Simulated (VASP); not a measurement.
# Mg2Si (Fm-3m) in VASP: further runs

The runs below take Mg2Si through single point, with PBE.

All numbers are computed with VASP 6.6.1; they aren't measurements. Logs are shortened: lines on timing, memory, paths and dates and some standing lists are left out, and cuts for length are marked.

## 1. The cell of the first run

The structure is cubic, space group Fm-3m (No. 225). Conventional cell: a = 6.432 Å, b = 6.432 Å, c = 6.432 Å, α = 90.00°, β = 90.00°, γ = 90.00°. Within 3.7 Å of Mg (site symmetry -43m) lie 4 Si at 2.79 Å and 6 Mg at 3.22 Å. Si (site symmetry m-3m) has 8 Mg at 2.79 Å within 3.7 Å.

## 2. Single point, PBE (22.18 Å³/atom)

The input, INCAR:

```
SYSTEM = Mg2Si
  PREC = Accurate
  ENCUT = 600
  EDIFF = 1E-6
  ISMEAR = -1
  SIGMA = 0.05
  LREAL = .FALSE.
  LASPH = .TRUE.
  NELM = 120
  ALGO = Normal
  ISIF = 2
  LWAVE = .FALSE.
  LCHARG = .TRUE.
  GGA = PE
  LELF = .TRUE.
  LVHAR = .TRUE.
  NBANDS = 11
  GGA_COMPAT = .FALSE.
```

The input, KPOINTS:

```
Automatic mesh
0
G
  9 9 9
  0 0 0
```

The input, POSCAR:

```
Mg2Si
1.0
    0.0000000000      3.2161595570      3.2161595570
    3.2161595570      0.0000000000      3.2161595570
    3.2161595570      3.2161595570      0.0000000000
Mg Si
2 1
Direct
    0.2500000000      0.2500000000      0.2500000000
    0.7500000000      0.7500000000      0.7500000000
    0.0000000000      0.0000000000      0.0000000000
```

Potentials or basis: VASP PAW PBE potentials, release 64 (Mg, Si).

Launch:

```sh
cat potpaw_PBE.64/Mg/POTCAR potpaw_PBE.64/Si/POTCAR > POTCAR
mpirun -np 1 vasp_std > vasp.out
```

OUTCAR:

```text
SYSTEM = Mg2Si
   PREC = Accurate
   ENCUT = 600
   EDIFF = 1E-6
   ISMEAR = -1
   LREAL = .FALSE.
   LASPH = .TRUE.
   NELM = 120
   ISIF = 2
   GGA = PE

 ion  position               nearest neighbor table
   1  0.250  0.250  0.250-   3 2.79   3 2.79   3 2.79   3 2.79   2 3.22   2 3.22   2 3.22   2 3.22
                             2 3.22   2 3.22
   2  0.750  0.750  0.750-   3 2.79   3 2.79   3 2.79   3 2.79   1 3.22   1 3.22   1 3.22   1 3.22
                             1 3.22   1 3.22
   3  0.000  0.000  0.000-   2 2.79   2 2.79   2 2.79   1 2.79   1 2.79   1 2.79   2 2.79   1 2.79

  LATTYP: Found a face centered cubic cell.
 ALAT       =     6.4323191140

  Lattice vectors:

 A1 = (   0.0000000000,   3.2161595570,   3.2161595570)
 A2 = (   3.2161595570,   0.0000000000,   3.2161595570)
 A3 = (   3.2161595570,   3.2161595570,   0.0000000000)

Analysis of symmetry for initial positions (statically):
=====================================================================
 Subroutine PRICEL returns:
 Original cell was already a primitive cell.

 Routine SETGRP: Setting up the symmetry group for a
 face centered cubic supercell.

 Subroutine GETGRP returns: Found 48 space group operations
 (whereof 48 operations were pure point group operations)
 out of a pool of 48 trial point group operations.

The static configuration has the point symmetry O_h .

Analysis of symmetry for dynamics (positions and initial velocities):
=====================================================================
 Subroutine PRICEL returns:
 Original cell was already a primitive cell.

 Routine SETGRP: Setting up the symmetry group for a
 face centered cubic supercell.

 Subroutine GETGRP returns: Found 48 space group operations
 (whereof 48 operations were pure point group operations)
 out of a pool of 48 trial point group operations.

The dynamic configuration has the point symmetry O_h .

 Subroutine INISYM returns: Found 48 space group operations
 (whereof 48 operations are pure point group operations),
 and found     1 'primitive' translations

----------------------------------------------------------------------------------------

                                     Primitive cell

  volume of cell :      66.5339

  direct lattice vectors                    reciprocal lattice vectors
     0.000000000  3.216159557  3.216159557    -0.155464924  0.155464924  0.155464924
     3.216159557  0.000000000  3.216159557     0.155464924 -0.155464924  0.155464924
     3.216159557  3.216159557  0.000000000     0.155464924  0.155464924 -0.155464924

  length of vectors
     4.548336464  4.548336464  4.548336464     0.269273147  0.269273147  0.269273147

  position of ions in fractional coordinates (direct lattice)
     0.250000000  0.250000000  0.250000000
     0.750000000  0.750000000  0.750000000
     0.000000000  0.000000000  0.000000000

  ion indices of the primitive-cell ions
   primitive index   ion index
                 1           1
                 2           2
                 3           3

----------------------------------------------------------------------------------------

 KPOINTS: Automatic mesh

Automatic generation of k-mesh.
 Grid dimensions read from file:
 generate k-points for:    9    9    9

 Generating k-lattice:

  Cartesian coordinates                     Fractional coordinates (reciprocal lattice)
    -0.017273880  0.017273880  0.017273880     0.111111111  0.000000000  0.000000000
     0.017273880 -0.017273880  0.017273880     0.000000000  0.111111111  0.000000000
     0.017273880  0.017273880 -0.017273880     0.000000000  0.000000000  0.111111111

  Length of vectors
     0.029919239  0.029919239  0.029919239

  Shift w.r.t. Gamma in fractional coordinates (k-lattice)
     0.000000000  0.000000000  0.000000000

 Subroutine IBZKPT returns following result:
 ===========================================

 Found     35 irreducible k-points:

 Following reciprocal coordinates:
            Coordinates               Weight
  0.000000  0.000000  0.000000      1.000000
  0.111111  0.000000  0.000000      8.000000
  0.222222  0.000000  0.000000      8.000000
  0.333333  0.000000  0.000000      8.000000
  0.444444  0.000000  0.000000      8.000000
  0.111111  0.111111  0.000000      6.000000
[... 16 lines left out ...]
 -0.333333  0.333333  0.000000     12.000000
  0.444444  0.444444  0.000000      6.000000
 [... further k-points ...]
   k-points           NKPTS =     35   k-points in BZ     NKDIM =     35   number of bands    NBANDS=     11
   number of dos      NEDOS =    301   number of ions     NIONS =      3
   total plane-waves  NPLWV =  46656
   dimension x,y,z NGX =    36 NGY =   36 NGZ =   36
   dimension x,y,z NGXF=    72 NGYF=   72 NGZF=   72
   ions per type =               2   1
   NGX,Y,Z   is equivalent  to a cutoff of  13.16, 13.16, 13.16 a.u.
   NGXF,Y,Z  is equivalent  to a cutoff of  26.32, 26.32, 26.32 a.u.
 SYSTEM =  Mg2Si
   PREC   = accura    normal or accurate (medium, high low for compatibility)
   ISTART =      0    job   : 0-new  1-cont  2-samecut
   ICHARG =      2    charge: 1-file 2-atom 10-const
   ISPIN  =      1    spin polarized calculation?
   LNONCOLLINEAR =      F non collinear calculations
   LSORBIT =      F    spin-orbit coupling
   LASPH  =      T    aspherical Exc in radial PAW
   ENCUT  =  600.0 eV  44.10 Ry    6.64 a.u.   9.08  9.08  9.08*2*pi/ulx,y,z
   NELM   =    120;   NELMIN=  2; NELMDL= -5     # of ELM steps
   EDIFF  = 0.1E-05   stopping-criterion for ELM
   LREAL  =      F    real-space projection
   EDIFFG = 0.1E-04   stopping-criterion for IOM
   NSW    =      0    number of steps for IOM
   IBRION =     -1    ionic relax: 0-MD 1-quasi-New 2-CG
   NFREE  =      0    steps in history (QN), initial steepest desc. (CG)
   ISIF   =      2    stress and relaxation
   ISYM   =      2    0-nonsym 1-usesym 2-fastsym
   POTIM  = 0.5000    time-step for ionic-motion
   TEBEG  =    0.0;   TEEND  =   0.0 temperature during run
   PSTRESS=    0.0 pullay stress
   NELECT =       8.0000    total number of electrons
   NUPDOWN=      -1.0000    fix difference up-down
   EMIN   =  10.00;   EMAX   =-10.00  energy-range for DOS
   EFERMI =   0.00;   METHOD = LEGACY
   ISMEAR =    -1;   SIGMA  =   0.05  broadening in eV -4-tet -1-fermi 0-gaus
   EFERMI_NEDOS =   21; number of points for ismear=-14 and -15
   IALGO  =     38    algorithm
   IMIX   =      4    mixing-type and parameters
     AMIX     =   0.40;   BMIX     =  1.00
     AMIX_MAG =   1.60;   BMIX_MAG =  1.00
  volume/ion in A,a.u.               =      22.18       149.66
  Fermi-wavevector in a.u.,A,eV,Ry     =   0.808023  1.526943  8.883267  0.652902
  Thomas-Fermi vector in A             =   1.916752
   LORBIT       =      0    0 simple, 1 ext, 2 COOP (PROOUT), +10 PAW based schemes
   GGA     = PE    functional components
   LHFCALC =     F    Hartree Fock is set to
   AEXX    =    0.0000 exact exchange contribution
   IVDW    =     0    specifies the selected vdW correction
   LEPSILON=     F    determine dielectric tensor
   LRPA    =     F    only Hartree local field effects (RPA)
 non-spin polarized calculation
  energy-cutoff  :      600.00
  volume of cell :       66.53
 maximum number of plane-waves:      2234
   NGX = 19   NGY = 19   NGZ = 19

 number of electron       8.0000000 magnetization

 Free energy of the ion-electron system (eV)
  ---------------------------------------------------
  ext. energy  EPLUGINS =         0.00000000
  ---------------------------------------------------
  free energy    TOTEN  =        -8.90403871 eV

  energy without entropy =       -8.90356994  energy(sigma->0) =       -8.90380433

 E-fermi :   3.5100     XC(G=0):  -8.6603

 val. band max:        3.3616327399   @ k =   0.0000   0.0000   0.0000
 cond. band min:       3.6922836216   @ k =   0.4444   0.4444   0.0000
 fundamental gap:      0.3306508817
 Fermi energy:         3.5099735472

 k-point     1 :       0.0000    0.0000    0.0000
  band No.  band energies     occupation
      1      -5.5853      2.00000
      2       3.3616      1.90210
      3       3.3616      1.90210
      4       3.3616      1.90210
      5       5.0141      0.00000
      6       5.8799      0.00000
      7       5.8799      0.00000
      8       5.8799      0.00000
      9       8.9674      0.00000
     10       8.9674      0.00000
     11       9.4779      0.00000

 k-point     2 :       0.1111    0.0000    0.0000
  band No.  band energies     occupation
      1      -5.4785      2.00000
      2       2.3957      2.00000
      3       3.2384      1.99128
      4       3.2384      1.99128
      5       5.2803      0.00000
      6       6.0996      0.00000
      7       6.0996      0.00000
      8       6.3552      0.00000
      9       8.4470      0.00000
     10       8.4470      0.00000
     11       9.8960      0.00000

 k-point     3 :       0.2222    0.0000    0.0000
  band No.  band energies     occupation
      1      -5.1710      2.00000
      2       0.9652      2.00000
      3       2.9979      1.99993
      4       2.9979      1.99993
      5       4.9694      0.00000
      6       6.3510      0.00000
      7       6.3510      0.00000
      8       7.6949      0.00000
      9       8.2234      0.00000
     10       8.2234      0.00000
     11       9.4539      0.00000

 k-point     4 :       0.3333    0.0000    0.0000
  band No.  band energies     occupation
      1      -4.7184      2.00000
      2      -0.3063      2.00000
      3       2.7953      2.00000
      4       2.7953      2.00000
      5       4.6618      0.00000
      6       6.1487      0.00000
      7       6.1487      0.00000
      8       8.4731      0.00000
      9       9.0467      0.00000
     10       9.0467      0.00000
     11       9.6518      0.00000

 k-point     5 :       0.4444    0.0000    0.0000
  band No.  band energies     occupation
      1      -4.3010      2.00000
      2      -1.1467      2.00000
      3       2.6880      2.00000
      4       2.6880      2.00000
      5       4.4978      0.00000
      6       5.9292      0.00000
      7       5.9292      0.00000
      8       8.3157      0.00000
      9      10.4659      0.00000
     10      10.4659      0.00000
     11      10.9653      0.00000
[... 211 lines left out ...]
 k-point    21 :       0.4444    0.3333    0.0000
  band No.  band energies     occupation
      1      -4.0497      2.00000
      2      -0.4405      2.00000
      3       1.1661      2.00000
      4       1.6684      2.00000
      5       3.9821      0.00016
      6       4.6180      0.00000
      7       9.0622      0.00000
      8       9.1446      0.00000
      9      11.2200      0.00000
     10      11.6633      0.00000
     11      12.2064      0.00000

 k-point    22 :      -0.4444    0.3333    0.0000
  band No.  band energies     occupation
      1      -3.7821      2.00000
      2      -0.6372      2.00000
      3       0.3233      2.00000
      4       1.7506      2.00000
      5       4.0299      0.00006
      6       5.9130      0.00000
      7       8.7835      0.00000
      8       8.8255      0.00000
      9      10.2640      0.00000
     10      10.3553      0.00000
     11      13.1457      0.00000

 k-point    23 :      -0.3333    0.3333    0.0000
  band No.  band energies     occupation
      1      -3.8330      2.00000
      2      -0.2959      2.00000
      3      -0.2433      2.00000
      4       2.0110      2.00000
      5       4.3491      0.00000
      6       7.4183      0.00000
      7       8.4484      0.00000
      8       8.5143      0.00000
      9       8.6380      0.00000
     10       9.0188      0.00000
     11      13.1154      0.00000

 k-point    24 :       0.4444    0.4444    0.0000
  band No.  band energies     occupation
      1      -3.8108      2.00000
      2      -0.8225      2.00000
      3       1.5051      2.00000
      4       1.5051      2.00000
      5       3.6923      0.05085
      6       3.7578      0.01397
      7      10.5117      0.00000
      8      10.5117      0.00000
      9      11.4660      0.00000
     10      11.7437      0.00000
     11      12.1805      0.00000

 [... further k-points ...]

------------------------ aborting loop because EDIFF is reached ----------------------------------------

  FORCE on cell =-STRESS in cart. coord.  units (eV):
  Direction    XX          YY          ZZ          XY          YZ          ZX
  --------------------------------------------------------------------------------------
  -------------------------------------------------------------------------------------
  Total       -0.7195951     -0.7195951     -0.7195951      0.0000000      0.0000000     -0.0000000
  in kB      -17.3283019    -17.3283019    -17.3283019      0.0000000      0.0000000     -0.0000000
  external PRESSURE =     -17.3283019 kB  Pullay stress =       0.0000000 kB

 VOLUME and BASIS-vectors are now :
 -----------------------------------------------------------------------------
  energy-cutoff  :      600.00
  volume of cell :       66.53
      direct lattice vectors                 reciprocal lattice vectors
     0.000000000  3.216159557  3.216159557    -0.155464924  0.155464924  0.155464924
     3.216159557  0.000000000  3.216159557     0.155464924 -0.155464924  0.155464924
     3.216159557  3.216159557  0.000000000     0.155464924  0.155464924 -0.155464924

 POSITION                                       TOTAL-FORCE (eV/Angst)
 -----------------------------------------------------------------------------------
      1.60808      1.60808      1.60808         0.000000     -0.000000      0.000000
      4.82424      4.82424      4.82424        -0.000000      0.000000     -0.000000
      0.00000      0.00000      0.00000         0.000000      0.000000     -0.000000
 -----------------------------------------------------------------------------------
    total drift:                               -0.000000     -0.000000     -0.000000

  FREE ENERGIE OF THE ION-ELECTRON SYSTEM (eV)
  ---------------------------------------------------
  free  energy   TOTEN  =        -8.9040387142 eV

  energy  without entropy=       -8.9035699371  energy(sigma->0) =       -8.90380433
```

Run time: 18 s. Hardware: 1 thread of Intel Xeon Platinum 8375C at 2.90GHz (Ice Lake), shared host; peak memory 0.21 GiB.

What came out:

```
Free energy            : -8.9040 eV
Pressure               : -1.7 GPa
Band gap on the k mesh : 0.33 eV (least direct gap 1.65 eV)
```

Caveat: semilocal functionals underestimate gaps, and a narrow one can read as zero; an odd mesh through Γ misses points on the zone boundary, where band edges can lie.

## 3. Single point, PBE (23.05 Å³/atom)

This run uses another cell than the first one, of 23.05 Å³/atom.

The input, INCAR:

```
PREC = Accurate
ENCUT = 600
EDIFF = 1E-6
ISMEAR = -1
SIGMA = 0.05
LREAL = False
LASPH = True
NELM = 120
ALGO = Normal
ISIF = 2
LWAVE = False
LCHARG = True
GGA = PE
LELF = True
LVHAR = True
NBANDS = 11
GGA_COMPAT = False
```

The input, KPOINTS:

```
regular mesh
0
Gamma
  9 9 9
```

The input, POSCAR:

```
Mg2Si
1.0
    0.0000000000      3.2576629676      3.2576629676
    3.2576629676      0.0000000000      3.2576629676
    3.2576629676      3.2576629676      0.0000000000
Mg Si
2 1
Direct
    0.2500000000      0.2500000000      0.2500000000
    0.7500000000      0.7500000000      0.7500000000
    0.0000000000      0.0000000000      0.0000000000
```

Potentials or basis: VASP PAW PBE potentials, release 64 (Mg, Si).

Launch:

```sh
cat potpaw_PBE.64/Mg/POTCAR potpaw_PBE.64/Si/POTCAR > POTCAR
mpirun -np 1 vasp_std > vasp.out
```

Wall time 25 s (1 thread of Intel Xeon Platinum 8375C at 2.90GHz (Ice Lake), shared host); peak memory 0.25 GiB.

Results (log left out):

| Item | Value |
| --- | --- |
| Free energy | -8.8617 eV |
| Pressure | -3.4 GPa |
| Band gap on the k mesh | 0.34 eV (least direct gap 1.43 eV) |

Levels at points of the mesh, in eV from the valence-band top:
| k point | band 1 | band 2 | band 3 | band 4 | band 5 | band 6 | band 7 | band 8 |
| --- | --- | --- | --- | --- | --- | --- | --- | --- |
| (0.00, 0.00, 0.00) | -8.79 | 0.00 | 0.00 | 0.00 | 1.43 | 2.47 | 2.47 | 2.47 |

Caveat: the cell stands under tension; semilocal functionals underestimate gaps, and a narrow one can read as zero; an odd mesh through Γ misses points on the zone boundary, where band edges can lie.
